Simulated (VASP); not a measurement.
# TmTa3 (P1) in VASP: notebook, part 2 of 2

VASP 6.6.1.

**3. Single point, PBE, collinear spin, ferromagnetic start**

INCAR

```
PREC     = Accurate       # precision mode
ENCUT    = 600            # plane-wave cutoff, eV
EDIFF    = 1E-6           # SCF threshold, eV
ISMEAR   = -1             # smearing method
SIGMA    = 0.15           # smearing width, eV
LREAL    = False          # projectors in reciprocal space
LASPH    = True           # aspherical terms in the spheres
NELM     = 200            # most SCF steps
ALGO     = Normal         # electronic algorithm
ISIF     = 2              # what is computed and relaxed
LWAVE    = False          # write WAVECAR
LCHARG   = True           # write CHGCAR
ISPIN    = 2              # spin polarisation
MAGMOM   = 2 0 0 0        # initial moments
LORBIT   = 11             # projections on sites
LMAXMIX  = 6              # l up to which the mixer works
GGA      = PE             # functional
LELF     = True           # ELF
LVHAR    = True         
NBANDS   = 40             # bands
GGA_COMPAT= False
```

KPOINTS

```
Automatic mesh
0
Gamma
  2 2 2
  0.5 0.5 0.5
```

POSCAR

```
TmTa3
1.0
    4.4652390000     -0.0005400000      0.0185990000
   -0.0005400000      4.3186720000      0.0302540000
    0.0185990000      0.0302540000      4.3846970000
Tm Ta
1 3
Direct
    0.3803660000      0.8941640000      0.2198700000
    0.3597060000      1.4496090000      0.7235310000
    0.7322160000      0.8968750000      0.6877170000
    0.8285660000      1.4144640000      0.2070600000
```

Potentials or basis: VASP PAW PBE potentials, release 64 (Tm, Ta_pv).

The run is started by

```
cat potpaw_PBE.64/Tm/POTCAR potpaw_PBE.64/Ta_pv/POTCAR > POTCAR
mpirun -np 1 vasp_std > vasp.out
```

OUTCAR:

```text
PREC = Accurate
   ENCUT = 600
   EDIFF = 1E-6
   ISMEAR = -1
   LREAL = False
   LASPH = True
   NELM = 200
   ISIF = 2
   ISPIN = 2
   LORBIT = 11
   GGA = PE

 ion  position               nearest neighbor table
   1  0.380  0.894  0.220-   3 2.59   3 2.80   4 2.88   2 2.91   2 2.92   4 3.01   2 3.22   4 3.22
                             2 3.28   4 3.34   3 3.53
   2  0.360  0.450  0.724-   3 2.55   1 2.91   3 2.92   1 2.92   4 2.99   4 3.08   4 3.17   1 3.22
                             1 3.28   4 3.30   3 3.41
   3  0.732  0.897  0.688-   2 2.55   1 2.59   1 2.80   2 2.92   4 3.01   4 3.08   4 3.10   4 3.24
                             2 3.41   1 3.53
   4  0.829  0.414  0.207-   1 2.88   2 2.99   1 3.01   3 3.01   2 3.08   3 3.08   3 3.10   2 3.17
                             1 3.22   3 3.24   2 3.30   1 3.34

  LATTYP: Found a triclinic cell.
 ALAT       =     6.1116339128
 B/A-ratio  =     0.7066486744
 C/A-ratio  =     0.7306193125
 COS(alpha) =     0.0002167859
 COS(beta)  =     0.0061840731
 COS(gamma) =     0.6966731572

  Lattice vectors:

 A1 = (   0.0191390000,  -4.2884180000,   4.3544430000)
 A2 = (   0.0005400000,  -4.3186720000,  -0.0302540000)
 A3 = (   4.4652390000,  -0.0005400000,   0.0185990000)

Analysis of symmetry for initial positions (statically):
=====================================================================
 Subroutine PRICEL returns:
 Original cell was already a primitive cell.

 Routine SETGRP: Setting up the symmetry group for a
 triclinic supercell.

 Subroutine GETGRP returns: Found  1 space group operations
 (whereof  1 operations were pure point group operations)
 out of a pool of  2 trial point group operations.

The static configuration has the point symmetry C_1 .

Analysis of symmetry for dynamics (positions and initial velocities):
=====================================================================
 Subroutine PRICEL returns:
 Original cell was already a primitive cell.

 Routine SETGRP: Setting up the symmetry group for a
 triclinic supercell.

 Subroutine GETGRP returns: Found  1 space group operations
 (whereof  1 operations were pure point group operations)
 out of a pool of  2 trial point group operations.

The dynamic configuration has the point symmetry C_1 .

Analysis of structural, dynamic, and magnetic symmetry:
=====================================================================
 Subroutine PRICEL returns:
 Original cell was already a primitive cell.

 Routine SETGRP: Setting up the symmetry group for a
 triclinic supercell.

 Subroutine GETGRP returns: Found  1 space group operations
 (whereof  1 operations were pure point group operations)
 out of a pool of  2 trial point group operations.

The overall configuration has the point symmetry C_1 .

 Subroutine INISYM returns: Found  1 space group operations
 (whereof  1 operations are pure point group operations),
[... 71 lines left out ...]
   ISTART =      0    job   : 0-new  1-cont  2-samecut
   ICHARG =      2    charge: 1-file 2-atom 10-const
   ISPIN  =      2    spin polarized calculation?
   LNONCOLLINEAR =      F non collinear calculations
   LSORBIT =      F    spin-orbit coupling
   LASPH  =      T    aspherical Exc in radial PAW
   ENCUT  =  600.0 eV  44.10 Ry    6.64 a.u.   8.92  8.63  8.76*2*pi/ulx,y,z
   NELM   =    200;   NELMIN=  2; NELMDL= -5     # of ELM steps
   EDIFF  = 0.1E-05   stopping-criterion for ELM
   LREAL  =      F    real-space projection
   EDIFFG = 0.1E-04   stopping-criterion for IOM
   NSW    =      0    number of steps for IOM
   IBRION =     -1    ionic relax: 0-MD 1-quasi-New 2-CG
   NFREE  =      0    steps in history (QN), initial steepest desc. (CG)
   ISIF   =      2    stress and relaxation
   ISYM   =      2    0-nonsym 1-usesym 2-fastsym
   POTIM  = 0.5000    time-step for ionic-motion
   TEBEG  =    0.0;   TEEND  =   0.0 temperature during run
   PSTRESS=    0.0 pullay stress
   NELECT =      56.0000    total number of electrons
   NUPDOWN=      -1.0000    fix difference up-down
   EMIN   =  10.00;   EMAX   =-10.00  energy-range for DOS
   EFERMI =   0.00;   METHOD = LEGACY
   ISMEAR =    -1;   SIGMA  =   0.15  broadening in eV -4-tet -1-fermi 0-gaus
   EFERMI_NEDOS =   21; number of points for ismear=-14 and -15
   IALGO  =     38    algorithm
   IMIX   =      4    mixing-type and parameters
     AMIX     =   0.40;   BMIX     =  1.00
     AMIX_MAG =   1.60;   BMIX_MAG =  1.00
  volume/ion in A,a.u.               =      21.14       142.64
  Fermi-wavevector in a.u.,A,eV,Ry     =   1.427038  2.696711 27.707416  2.036438
  Thomas-Fermi vector in A             =   2.547251
   LORBIT       =     11    0 simple, 1 ext, 2 COOP (PROOUT), +10 PAW based schemes
   GGA     = PE    functional components
   LHFCALC =     F    Hartree Fock is set to
   AEXX    =    0.0000 exact exchange contribution
   IVDW    =     0    specifies the selected vdW correction
   LEPSILON=     F    determine dielectric tensor
   LRPA    =     F    only Hartree local field effects (RPA)
 spin polarized calculation
  energy-cutoff  :      600.00
  volume of cell :       84.55
 maximum number of plane-waves:      2824
   NGX = 17   NGY = 17   NGZ = 17

 number of electron      55.9999997 magnetization       0.0024677

 number of electron      55.9999997 magnetization      -0.0049747

 Free energy of the ion-electron system (eV)
  ---------------------------------------------------
  ext. energy  EPLUGINS =         0.00000000
  ---------------------------------------------------
  free energy    TOTEN  =       -36.48424997 eV

  energy without entropy =      -35.76288445  energy(sigma->0) =      -36.12356721

 E-fermi :   4.2661     XC(G=0): -11.8009

 val. band max:        4.1169994798   @ k =  -0.2500   0.2500   0.2500
 cond. band min:       4.2961504923   @ k =  -0.2500  -0.2500   0.2500
 fundamental gap:      0.1791510125
 Fermi energy:         4.2661353347

 spin component 1

 k-point     1 :       0.2500    0.2500    0.2500
  band No.  band energies     occupation
      1     -45.0986      1.00000
      2     -30.4470      1.00000
      3     -30.2796      1.00000
      4     -30.2205      1.00000
      5     -30.1667      1.00000
      6     -29.9711      1.00000
[... 161 lines left out ...]
     39       9.4767      0.00000
     40      10.4213      0.00000
 Fermi energy:         4.2661353347

 spin component 2

 k-point     1 :       0.2500    0.2500    0.2500
  band No.  band energies     occupation
      1     -45.0997      1.00000
      2     -30.4472      1.00000
      3     -30.2798      1.00000
      4     -30.2207      1.00000
      5     -30.1668      1.00000
      6     -29.9714      1.00000
[... 161 lines left out ...]
     39       9.4764      0.00000
     40      10.4209      0.00000

------------------------ aborting loop because EDIFF is reached ----------------------------------------

  FORCE on cell =-STRESS in cart. coord.  units (eV):
  Direction    XX          YY          ZZ          XY          YZ          ZX
  --------------------------------------------------------------------------------------
  -------------------------------------------------------------------------------------
  Total        3.9461615      1.4251141      0.3478222      1.6266264     -0.4230901      0.5467323
  in kB       74.7789905     27.0056345      6.5911631     30.8242535     -8.0174747     10.3604713
  external PRESSURE =      36.1252627 kB  Pullay stress =       0.0000000 kB

 VOLUME and BASIS-vectors are now :
 -----------------------------------------------------------------------------
  energy-cutoff  :      600.00
  volume of cell :       84.55
      direct lattice vectors                 reciprocal lattice vectors
     4.465239000 -0.000540000  0.018599000     0.223956140  0.000034660 -0.000950216
    -0.000540000  4.318672000  0.030254000     0.000034660  0.231563861 -0.001597916
     0.018599000  0.030254000  4.384697000    -0.000950216 -0.001597916  0.228080986

 POSITION                                       TOTAL-FORCE (eV/Angst)
 -----------------------------------------------------------------------------------
      1.70203      3.86805      0.99819        -2.930100      1.470941     -0.802308
      1.61939      1.96341      3.19276        -2.146309     -2.459390      0.100450
      3.28183      3.89372      3.05618         4.743598      1.481845      0.778397
      3.70337      1.79575      0.93585         0.332812     -0.493396     -0.076539
 -----------------------------------------------------------------------------------
    total drift:                               -0.000658     -0.000240     -0.000450

  FREE ENERGIE OF THE ION-ELECTRON SYSTEM (eV)
  ---------------------------------------------------
  free  energy   TOTEN  =       -36.4842499681 eV

  energy  without entropy=      -35.7628844547  energy(sigma->0) =      -36.12356721

 total charge

# of ion       s       p       d       f       tot
--------------------------------------------------
    1        2.222   6.081   0.717  12.441  21.461
    2        0.398   6.114   2.363   0.000   8.875
    3        0.410   6.117   2.416   0.000   8.944
    4        0.381   6.096   2.248   0.000   8.724
--------------------------------------------------
tot          3.412  24.407   7.744  12.441  48.004

 magnetization (x)

# of ion       s       p       d       f       tot
--------------------------------------------------
    1       -0.000  -0.000  -0.000  -0.003  -0.003
    2       -0.000  -0.000  -0.001   0.000  -0.001
    3       -0.000  -0.000  -0.000   0.000  -0.000
    4       -0.000  -0.000  -0.000   0.000  -0.000
--------------------------------------------------
tot         -0.000  -0.000  -0.001  -0.003  -0.004
```

Wall time 6.1 min (1 thread of Intel Xeon 8259CL, shared host); peak memory 0.27 GiB.

Results:

```
Free energy                                           : -36.4842 eV
Pressure                                              : 3.6 GPa
Largest force                                         : 5.030 eV/Å
Band gap on the k mesh                                : 0.18 eV, indirect (least direct gap 0.20 eV)
Net moment                                            : 0.00 μB per cell
Valence electrons inside the program's atomic spheres : Tm 21.46; Ta 8.88, 8.94, 8.72
```

Forces on the atoms (eV/Å):
```
Tm  -2.930  1.471 -0.802
Ta  -2.146 -2.459  0.100
Ta   4.744  1.482  0.778
Ta   0.333 -0.493 -0.077
```

Caveat: the k points lie up to 0.73 Å⁻¹ apart; the magnetic or orbital state may not be the lowest; spin-orbit coupling is left out, which moves the levels of the heavy elements; without U or exact exchange the f levels are misplaced, which can close gaps and shift moments and volumes; forces of over 1 eV/Å act on the atoms, so gaps and moduli don't describe the material at rest.
